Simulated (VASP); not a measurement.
Write the native input for VASP 6.6.1 that does the following.

```yaml
Task: single point
Functional: LDA
Potentials_or_basis: VASP PAW LDA potentials, release 64 (Mg, Rh_pv)
Cutoff: 520 eV
k_mesh: 14 × 14 × 14
Occupations: gaussian, width 0.15 eV
Spin: no spin polarisation
Dipole_correction: no
Further_INCAR_settings: ALGO = Fast; EDIFF = 1e-06; NBANDS = 16
```

The structure of MgRh lies in POSCAR:

```
MgRh
1.0
    3.0471359554      0.0000000000      0.0000000000
    0.0000000000      3.0471359554      0.0000000000
    0.0000000000      0.0000000000      3.0471359554
Mg Rh
1 1
Direct
   -0.0367558263      0.0000000000     -0.0091889566
    0.5086812697      0.5000000000      0.5021703174
```

This cell differs from its parent crystal: atoms displaced along a vibrational mode.

These files were run (other wordings do the same):

INCAR

```
  ALGO = Fast
  EDIFF = 1E-6
  ENCUT = 520
  GGA = CA
  ISIF = 2
  ISMEAR = 0
  LASPH = True
  LCHARG = False
  LREAL = False
  LWAVE = False
  NBANDS = 16
  NELM = 100
  PREC = Accurate
  SIGMA = 0.15
```

KPOINTS

```
k-points
0
Gamma
  14 14 14
```

Potentials or basis: VASP PAW LDA potentials, release 64 (Mg, Rh_pv).

Command:

```bash
$ cat potpaw_LDA.64/Mg/POTCAR potpaw_LDA.64/Rh_pv/POTCAR > POTCAR
$ mpirun -np 1 vasp_std > vasp.out
```

Results of the run:

```
Pressure               : 0.7 GPa
Largest force          : 0.896 eV/Å
Band gap on the k mesh : zero (an odd number of electrons rules out a gap without spin polarisation)
```

Caveat: the cell differs from its parent crystal (atoms displaced along a vibrational mode).

Wall time 99 s on 1 thread of Intel(R) Xeon(R) 6975P-C (Granite Rapids), on a shared host, peak memory 0.44 GiB.
